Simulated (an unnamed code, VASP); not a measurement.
# One calculation of GaN, two programs

Contents of INCAR:

```
SYSTEM = GaN
PREC     = Accurate       ! precision mode
ENCUT    = 600            ! plane-wave cutoff, eV
EDIFF    = 1E-7           ! SCF threshold, eV
ISMEAR   = 0              ! smearing method
SIGMA    = 0.1            ! smearing width, eV
LREAL    = .FALSE.        ! projectors in reciprocal space
LASPH    = .TRUE.         ! aspherical terms in the spheres
NELM     = 120            ! most SCF steps
ALGO     = Normal         ! electronic algorithm
ISIF     = 3              ! what is computed and relaxed
LWAVE    = .FALSE.        ! write WAVECAR
LCHARG   = .FALSE.        ! write CHGCAR
GGA      = PE             ! functional
IBRION   = 2              ! ionic algorithm
NSW      = 80             ! ionic steps
EDIFFG   = -0.05          ! ionic threshold
GGA_COMPAT= .FALSE.      
NELMIN   = 4
```

Contents of KPOINTS:

```
Automatic mesh
0
G
  6 6 6
  0 0 0
```

POSCAR

```
GaN
1.0
    0.0000000000      2.5243460270      2.5243460270
    2.5243460270      0.0000000000      2.5243460270
    2.5243460270      2.5243460270      0.0000000000
Ga N
1 1
Direct
    0.0000000000      0.0000000000      0.0000000000
    0.2500000000      0.2500000000      0.2500000000
```

Input for the unnamed code:

```yaml
crystal:
  lattice:
    - [0.0, 2.524346027, 2.524346027]
    - [2.524346027, 0.0, 2.524346027]
    - [2.524346027, 2.524346027, 0.0]
  atoms:
    - { symbol: Ga, position: [0.0, 0.0, 0.0] }
    - { symbol: "N", position: [0.25, 0.25, 0.25] }
basis:
  ecutwfc: 420
kpoints:
  mp_grid: { grid: [6, 6, 6] }
hamiltonian:
  xc: pbe
scf:
  occupations: { method: gaussian, width: 0.1 }
output:
  forces: true
  stress: true
  eigenvalues: true
relax:
  adjacent_minimum: "off"
  f_tol: 0.05
  max_steps: 60
  cell: { stress_tol: 0.5 }
```

Alike in both runs: task relaxation of cell and atoms; functional PBE; k mesh 6 × 6 × 6; occupations gaussian, width 0.1 eV; no spin polarisation.

|  | VASP | unnamed code |
| --- | --- | --- |
| version | VASP 6.6.1 | unnamed code |
| potentials or method | VASP PAW PBE potentials, release 64 (Ga_d, N), cutoff 600 eV | scalar-relativistic, plane waves, PAW |
| valence electrons in the cell | 18 | 18 |

The unnamed code gave:

```
gap on the k mesh at the Fermi level, each at its own relaxed structure (eV) : 1.53
relaxed volume (Å³/atom)                                                     : 11.78
relaxed cell length with the largest relative difference (Å)                 : 3.218
```

Question: Which values does VASP return?

Answer: gap on the k mesh at the Fermi level, each at its own relaxed structure (eV): 1.55; relaxed volume (Å³/atom): 11.76; relaxed cell length with the largest relative difference (Å): 3.216.

Noted on VASP's run: the volume moved by over 15 %.

Cost of the runs:

|  | unnamed code | VASP |
| --- | --- | --- |
| wall time | 1.8 s | not given |
| run on | 1 thread | 1 core |
| processor | AMD EPYC 9R45 (Zen 5) | Intel Xeon Platinum 8375C (Ice Lake) |
| launch command | `dft run input.yaml --threads 1 --pin off --max-ram 2560MiB --backend cpu --events-out ev --progress --plain --runs-dir out` | `mpirun -np 1 vasp_std > vasp.out` |

Each time is that of a single run on a host shared with other jobs, which can slow it. The unnamed code's time covers its whole relaxation, of 5 steps. The unnamed code was a development build. These times show the scale of the cost.
